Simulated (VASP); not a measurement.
# Si (a cell with a defect) in VASP: notebook

Si (a cell with a defect) is run at these levels: r2SCAN; tasks: single point.

Program: VASP 6.6.1. These are calculated values, not measurements. Logs are shortened: lines on timing, memory, paths and dates and some standing lists are left out, and cuts for length are marked.

### Step 1. The cell of the first run

The cell holds a defect, 17 atoms: a = 7.679 Å, b = 7.679 Å, c = 7.679 Å, α = 60.00°, β = 60.00°, γ = 60.00°.

### Step 2. Single point, r2SCAN

POSCAR reads:

```
Si
1.0
    0.0000000000      5.4300000000      5.4300000000
    5.4300000000      0.0000000000      5.4300000000
    5.4300000000      5.4300000000      0.0000000000
Si
17
Direct
   -0.0090796501      0.0278925414     -0.0091752302
    0.1226813076      0.1365943831      0.1226487109
    0.0137900552     -0.0003232044      0.4935088398
    0.1227223757      0.1365767035      0.6185402394
    0.0024773481      0.5072526703      0.0022959484
    0.1154757827      0.6541435543      0.1154288214
    0.0024418048      0.5072574586      0.4884662983
    0.1535598527      0.6274445672      0.6096729282
    0.4935321363     -0.0002588398      0.0137409761
    0.6186389503      0.1365566298      0.1226680479
    0.4935821363     -0.0003390424      0.4935198895
    0.6455932781      0.0638039595      0.6455590239
    0.4884968692      0.5072158379      0.0023646409
    0.6097522099      0.6275168508      0.1534558932
    0.5182547882      0.4459430018      0.5181284530
    0.6098823204      0.6274217311      0.6097506446
    0.7942207182      0.6177413444      0.7943621547
```

INCAR.step1 reads:

```
PREC = Accurate ; ENCUT = 520
ISMEAR = -1 ; SIGMA = 0.02
LREAL = Auto ; LASPH = True
NELM = 100 ; NBANDS = 48
GGA = PE ; ALGO = Normal
EDIFF = 1E-4 ; LWAVE = True
LCHARG = False
```

INCAR.step2 reads:

```
PREC = Accurate ; ENCUT = 520
EDIFF = 1E-6 ; ISMEAR = -1
SIGMA = 0.02 ; LREAL = Auto
LASPH = True ; NELM = 100
ALGO = Normal ; ISIF = 2
LWAVE = False ; LCHARG = True
METAGGA = R2SCAN ; LMIXTAU = True
LELF = True ; LVHAR = True
NBANDS = 48 ; ISTART = 1
```

KPOINTS reads:

```
regular mesh
0
Gamma
  2 2 2
```

Potentials or basis: VASP PAW PBE potentials, release 64 (Si).

Launch:

```
$ cat potpaw_PBE.64/Si/POTCAR > POTCAR
$ cp INCAR.step1 INCAR
$ mpirun -np 1 vasp_std > vasp.out
$ cp INCAR.step2 INCAR
$ mpirun -np 1 vasp_std > vasp.out
```

OUTCAR:

```text
PREC = Accurate
   ENCUT = 520
   EDIFF = 1E-6
   ISMEAR = -1
   LREAL = Auto
   LASPH = True
   NELM = 100
   ISIF = 2
   METAGGA = R2SCAN
   ISTART = 1

 ion  position               nearest neighbor table
   1  0.991  0.028  0.991-  10 2.34   4 2.34   2 2.34   6 2.34
   2  0.123  0.137  0.123-   5 2.32   9 2.33   3 2.33   1 2.34
   3  0.014  1.000  0.494-   2 2.33   4 2.33   8 2.34  12 2.34
   4  0.123  0.137  0.619-   7 2.32  11 2.33   3 2.33   1 2.34
   5  0.002  0.507  0.002-   2 2.32   6 2.34  17 2.38   8 2.47  14 2.47
   6  0.115  0.654  0.115-   1 2.34   5 2.34  13 2.34   7 2.34
   7  0.002  0.507  0.488-   4 2.32   6 2.34  17 2.38   8 2.46  16 2.47
   8  0.154  0.627  0.610-  15 2.32   3 2.34  17 2.41   7 2.46   5 2.47
   9  0.494  1.000  0.014-  10 2.33   2 2.33  14 2.34  12 2.34
  10  0.619  0.137  0.123-  13 2.32   9 2.33  11 2.33   1 2.34
  11  0.494  1.000  0.494-  10 2.33   4 2.33  16 2.34  12 2.34
  12  0.646  0.064  0.646-  11 2.34   9 2.34   3 2.34  15 2.40  17 2.80
  13  0.488  0.507  0.002-  10 2.32   6 2.34  17 2.38  16 2.47  14 2.47
  14  0.610  0.628  0.153-  15 2.32   9 2.34  17 2.41  13 2.47   5 2.47
  15  0.518  0.446  0.518-  14 2.32   8 2.32  16 2.32  12 2.40
  16  0.610  0.627  0.610-  15 2.32  11 2.34  17 2.41   7 2.47  13 2.47
  17  0.794  0.618  0.794-   5 2.38  13 2.38   7 2.38  14 2.41  16 2.41   8 2.41  12 2.80

  LATTYP: Found a face centered cubic cell.
 ALAT       =    10.8600000000

  Lattice vectors:

 A1 = (   0.0000000000,   5.4300000000,   5.4300000000)
 A2 = (   5.4300000000,   0.0000000000,   5.4300000000)
 A3 = (   5.4300000000,   5.4300000000,   0.0000000000)

Analysis of symmetry for initial positions (statically):
=====================================================================
 Subroutine PRICEL returns:
 Original cell was already a primitive cell.

 Routine SETGRP: Setting up the symmetry group for a
 face centered cubic supercell.

 Subroutine GETGRP returns: Found  1 space group operations
 (whereof  1 operations were pure point group operations)
 out of a pool of 48 trial point group operations.

The static configuration has the point symmetry C_1 .

Analysis of symmetry for dynamics (positions and initial velocities):
=====================================================================
 Subroutine PRICEL returns:
 Original cell was already a primitive cell.

 Routine SETGRP: Setting up the symmetry group for a
 face centered cubic supercell.

[... 120 lines left out ...]
   NSW    =      0    number of steps for IOM
   IBRION =     -1    ionic relax: 0-MD 1-quasi-New 2-CG
   NFREE  =      0    steps in history (QN), initial steepest desc. (CG)
   ISIF   =      2    stress and relaxation
   ISYM   =      2    0-nonsym 1-usesym 2-fastsym
   POTIM  = 0.5000    time-step for ionic-motion
   TEBEG  =    0.0;   TEEND  =   0.0 temperature during run
   PSTRESS=    0.0 pullay stress
   NELECT =      68.0000    total number of electrons
   NUPDOWN=      -1.0000    fix difference up-down
   EMIN   =  10.00;   EMAX   =-10.00  energy-range for DOS
   EFERMI =   0.00;   METHOD = LEGACY
   ISMEAR =    -1;   SIGMA  =   0.02  broadening in eV -4-tet -1-fermi 0-gaus
   EFERMI_NEDOS =   21; number of points for ismear=-14 and -15
   IALGO  =     38    algorithm
   IMIX   =      4    mixing-type and parameters
     AMIX     =   0.40;   BMIX     =  1.00
     AMIX_MAG =   1.60;   BMIX_MAG =  1.00
  volume/ion in A,a.u.               =      18.84       127.11
  Fermi-wavevector in a.u.,A,eV,Ry     =   0.976715  1.845724 12.979587  0.953973
  Thomas-Fermi vector in A             =   2.107356
   LORBIT       =      0    0 simple, 1 ext, 2 COOP (PROOUT), +10 PAW based schemes
   METAGGA = R2SCAN    functional components
   LHFCALC =     F    Hartree Fock is set to
   AEXX    =    0.0000 exact exchange contribution
   IVDW    =     0    specifies the selected vdW correction
   LEPSILON=     F    determine dielectric tensor
   LRPA    =     F    only Hartree local field effects (RPA)
 non-spin polarized calculation
  energy-cutoff  :      520.00
  volume of cell :      320.21
 maximum number of plane-waves:      8646
 NGX is ok and might be reduce to    60

 number of electron      68.0000000 magnetization

 Free energy of the ion-electron system (eV)
  ---------------------------------------------------
  ext. energy  EPLUGINS =         0.00000000
  ---------------------------------------------------
  free energy    TOTEN  =      -144.22669936 eV

  energy without entropy =     -144.22172688  energy(sigma->0) =     -144.22421312

 E-fermi :   6.8041     XC(G=0): -10.1484

 val. band max:        6.7401391720   @ k =   0.0000   0.5000   0.5000
 cond. band min:       6.8579828585   @ k =   0.0000   0.0000   0.0000
 fundamental gap:      0.1178436865
 Fermi energy:         6.8041108160

 k-point     1 :       0.0000    0.0000    0.0000
  band No.  band energies     occupation
      1      -6.9653      2.00000
      2      -4.4966      2.00000
      3      -4.2233      2.00000
      4      -4.2230      2.00000
      5      -3.9052      2.00000
      6      -3.1161      2.00000
[... 381 lines left out ...]
     45      10.5705      0.00000
     46      10.7490      0.00000
 [bands above 46 left out]

------------------------ aborting loop because EDIFF is reached ----------------------------------------

  FORCE on cell =-STRESS in cart. coord.  units (eV):
  Direction    XX          YY          ZZ          XY          YZ          ZX
  --------------------------------------------------------------------------------------
  -------------------------------------------------------------------------------------
  Total        7.1642083      7.1707130      7.1629097      0.6211091      0.6143594     -0.6135034
  in kB       35.8467100     35.8792566     35.8402125      3.1077709      3.0739981     -3.0697151
  external PRESSURE =      35.8553930 kB  Pullay stress =       0.0000000 kB

 VOLUME and BASIS-vectors are now :
 -----------------------------------------------------------------------------
  energy-cutoff  :      520.00
  volume of cell :      320.21
      direct lattice vectors                 reciprocal lattice vectors
     0.000000000  5.430000000  5.430000000    -0.092081031  0.092081031  0.092081031
     5.430000000  0.000000000  5.430000000     0.092081031 -0.092081031  0.092081031
     5.430000000  5.430000000  0.000000000     0.092081031  0.092081031 -0.092081031

 POSITION                                       TOTAL-FORCE (eV/Angst)
 -----------------------------------------------------------------------------------
      5.53163     10.76088      5.53215         0.003738     -0.002464      0.003877
      1.40769      1.33214      1.40787        -0.000112      0.002253     -0.000494
      8.10800      2.75463      5.50312         0.000954      0.000158     -0.003825
      4.10028      4.02506      1.40799        -0.002295     -0.000094      0.000239
      2.76685      0.02592      2.76783         0.002309      0.006984     -0.000245
      4.17878      1.25381      4.17903         0.001718     -0.001905      0.001787
[... 9 lines left out ...]
      6.71785      6.62261      6.71856         0.004263      0.008462      0.003621
      7.66772      8.62600      7.66695        -0.022240      0.015421     -0.013987
 -----------------------------------------------------------------------------------
    total drift:                               -0.004523      0.002934     -0.005991

  FREE ENERGIE OF THE ION-ELECTRON SYSTEM (eV)
  ---------------------------------------------------
  free  energy   TOTEN  =      -144.2266993622 eV

  energy  without entropy=     -144.2217268787  energy(sigma->0) =     -144.22421312
```

OSZICAR.step1:

```text
N       E                     dE             d eps       ncg     rms          rms(c)
DAV:   1     0.164625274063E+03    0.16463E+03   -0.26104E+04   768   0.117E+03
DAV:   2    -0.738432533352E+02   -0.23847E+03   -0.22552E+03   928   0.171E+02
DAV:   3    -0.890212181720E+02   -0.15178E+02   -0.14793E+02  1008   0.378E+01
DAV:   4    -0.893395833288E+02   -0.31837E+00   -0.31730E+00   944   0.669E+00
DAV:   5    -0.893473043858E+02   -0.77211E-02   -0.77167E-02   968   0.101E+00    0.146E+01
DAV:   6    -0.881250403933E+02    0.12223E+01   -0.11494E+00   904   0.333E+00    0.887E+00
DAV:   7    -0.876789967605E+02    0.44604E+00   -0.11406E+00   944   0.320E+00    0.131E+00
DAV:   8    -0.876863997757E+02   -0.74030E-02   -0.69117E-02   904   0.937E-01    0.478E-01
DAV:   9    -0.876878364718E+02   -0.14367E-02   -0.77495E-03   896   0.310E-01    0.221E-01
DAV:  10    -0.876888783899E+02   -0.10419E-02   -0.28790E-03   896   0.181E-01    0.926E-02
DAV:  11    -0.876890172423E+02   -0.13885E-03   -0.37393E-04   840   0.739E-02    0.572E-02
DAV:  12    -0.876890872071E+02   -0.69965E-04   -0.11757E-04   624   0.401E-02
   1 F= -.87689087E+02 E0= -.87684010E+02  d E =-.101554E-01
```

It took 5.2 min on 1 thread of Intel Xeon 6975P-C (Granite Rapids), shared host; peak memory 0.54 GiB.

Results:

| Property | Result |
| --- | --- |
| Free energy | -144.2267 eV |
| Pressure | 3.6 GPa |
| Largest force | 0.030 eV/Å |
| Band gap on the k mesh | 0.12 eV |

Forces in eV/Å, atoms in the order of the input:
```
Si   0.004 -0.002  0.004
Si   0.000  0.002  0.000
Si   0.001  0.000 -0.004
Si  -0.002  0.000  0.000
Si   0.002  0.007  0.000
Si   0.002 -0.002  0.002
Si  -0.007 -0.002  0.000
Si   0.007 -0.005 -0.011
Si  -0.005  0.001  0.000
Si   0.000 -0.001 -0.003
Si   0.000  0.006  0.000
Si   0.012 -0.012  0.013
Si   0.001 -0.001 -0.007
Si  -0.009 -0.003  0.004
Si   0.013 -0.013  0.013
Si   0.004  0.008  0.004
Si  -0.022  0.015 -0.014
```

Stress tensor (GPa, compression positive):
```
 3.58  0.31 -0.31
 0.31  3.59  0.31
-0.31  0.31  3.58
```

Levels at points of the mesh, in eV from the valence-band top:
| k point | band 31 | band 32 | band 33 | band 34 | band 35 | band 36 | band 37 | band 38 |
| --- | --- | --- | --- | --- | --- | --- | --- | --- |
| (0.00, 0.00, 0.00) | -1.28 | -0.75 | -0.75 | -0.54 | 0.12 | 0.12 | 0.42 | 0.42 |
| (0.50, 0.00, 0.00) | -1.49 | -1.47 | -0.94 | -0.11 | 0.33 | 0.84 | 1.13 | 1.29 |
| (0.00, 0.50, 0.00) | -1.47 | -1.38 | -1.38 | -0.04 | 0.60 | 0.60 | 1.38 | 1.38 |
| (0.00, 0.00, 0.50) | -1.49 | -1.47 | -0.94 | -0.11 | 0.33 | 0.84 | 1.13 | 1.29 |
| (0.50, 0.50, 0.50) | -1.49 | -1.47 | -0.94 | -0.11 | 0.33 | 0.84 | 1.13 | 1.29 |
| (0.50, 0.50, 0.00) | -2.04 | -1.88 | -0.61 | 0.00 | 0.58 | 1.56 | 1.69 | 1.75 |
| (0.00, 0.50, 0.50) | -2.04 | -1.88 | -0.61 | 0.00 | 0.58 | 1.56 | 1.69 | 1.75 |
| (0.50, 0.00, 0.50) | -2.04 | -1.88 | -0.61 | 0.00 | 0.58 | 1.56 | 1.69 | 1.75 |

Caveat: the k points lie up to 0.50 Å⁻¹ apart; the PAW data sets were made with another functional, which shifts forces and pressure a little.

### Step 3. Single point, r2SCAN

POSCAR reads:

```
Si
1.0
    0.0000000000      5.4300000000      5.4300000000
    5.4300000000      0.0000000000      5.4300000000
    5.4300000000      5.4300000000      0.0000000000
Si
17
Direct
   -0.0060873849      0.0188848066     -0.0061761510
    0.1240415285      0.1324225599      0.1239881215
    0.0091457643     -0.0003428177      0.4958162983
    0.1240848987      0.1323858195      0.6199902394
    0.0036146409      0.5041385820      0.0035492634
    0.1184305709      0.6452928177      0.1183688766
    0.0036372007      0.5041156538      0.4891534070
    0.1440805709      0.6213406077      0.6174873849
    0.4958683241     -0.0003060773      0.0090933702
    0.6200823204      0.1324018416      0.1240047882
    0.4959256906     -0.0003715470      0.4958380295
    0.6366791897      0.0905510129      0.6366331492
    0.4892138122      0.5041215470      0.0035732965
    0.6175391344      0.6213774401      0.1440162983
    0.5124162063      0.4634208103      0.5123377532
    0.6176312155      0.6213181400      0.6175569982
    0.7686198895      0.6948132597      0.7685753223
```

INCAR.step1 reads:

```
SYSTEM = Si
PREC = Accurate
ENCUT = 520
ISMEAR = -1
SIGMA = 0.02
LREAL = Auto
LASPH = .True.
NELM = 60
NBANDS = 48
GGA = PE
ALGO = Normal
EDIFF = 1E-4
LWAVE = .True.
LCHARG = .False.
```

INCAR.step2 reads:

```
SYSTEM = Si
PREC = Accurate
ENCUT = 520
EDIFF = 1E-6
ISMEAR = -1
SIGMA = 0.02
LREAL = Auto
LASPH = .True.
NELM = 60
ALGO = Normal
ISIF = 2
LWAVE = .False.
LCHARG = .False.
METAGGA = R2SCAN
LMIXTAU = .True.
NBANDS = 48
ISTART = 1
```

KPOINTS reads:

```
regular mesh
0
Gamma
  2 2 2
  0 0 0
```

Potentials or basis: VASP PAW PBE potentials, release 64 (Si).

Launch:

```
$ cat potpaw_PBE.64/Si/POTCAR > POTCAR
$ cp INCAR.step1 INCAR
$ mpirun -np 1 vasp_std > vasp.out
$ cp INCAR.step2 INCAR
$ mpirun -np 1 vasp_std > vasp.out
```

Run time: 7.9 min. Hardware: 1 thread of Intel Xeon 6975P-C (Granite Rapids), shared host; peak memory 0.53 GiB.

Results (log left out):

* Free energy: -144.3855 eV
* Pressure: 3.7 GPa
* Largest force: 0.420 eV/Å
* Band gap on the k mesh: zero (bands 34 and 35 overlap by 0.08 eV)

Forces in eV/Å, atoms in the order of the input:
```
Si  -0.045  0.045 -0.045
Si  -0.026  0.026 -0.027
Si  -0.001  0.002 -0.036
Si  -0.026  0.026 -0.026
Si  -0.024  0.025 -0.024
Si  -0.044  0.044 -0.044
Si  -0.026  0.024 -0.023
Si   0.000  0.001 -0.095
Si  -0.036  0.001 -0.001
Si  -0.026  0.026 -0.027
Si  -0.001  0.035 -0.001
Si   0.079 -0.078  0.080
Si  -0.023  0.024 -0.025
Si  -0.095  0.000  0.000
Si   0.053 -0.051  0.052
Si   0.000  0.095  0.000
Si   0.241 -0.244  0.242
```

Stress tensor (GPa, compression positive):
```
 3.66  0.35 -0.35
 0.35  3.66  0.35
-0.35  0.35  3.66
```

Levels at points of the mesh, in eV from the Fermi level:
```tsv
k point	band 32	band 33	band 34	band 35	band 36	band 37
(0.00, 0.00, 0.00)	-0.92	-0.92	-0.51	-0.07	-0.07	0.18
(0.50, 0.00, 0.00)	-1.62	-1.34	-0.23	0.31	0.88	0.91
(0.00, 0.50, 0.00)	-1.58	-1.58	-0.32	0.50	0.50	1.15
(0.00, 0.00, 0.50)	-1.62	-1.34	-0.23	0.31	0.88	0.91
(0.50, 0.50, 0.50)	-1.62	-1.34	-0.23	0.31	0.88	0.91
(0.50, 0.50, 0.00)	-2.07	-0.95	0.01	0.60	1.21	1.28
(0.00, 0.50, 0.50)	-2.07	-0.95	0.01	0.60	1.21	1.28
(0.50, 0.00, 0.50)	-2.07	-0.95	0.01	0.60	1.21	1.28
```

Caveat: the k points lie up to 0.50 Å⁻¹ apart; the PAW data sets were made with another functional, which shifts forces and pressure a little.

The gap in the log of VASP goes by the Fermi energy; the results here count the filled bands.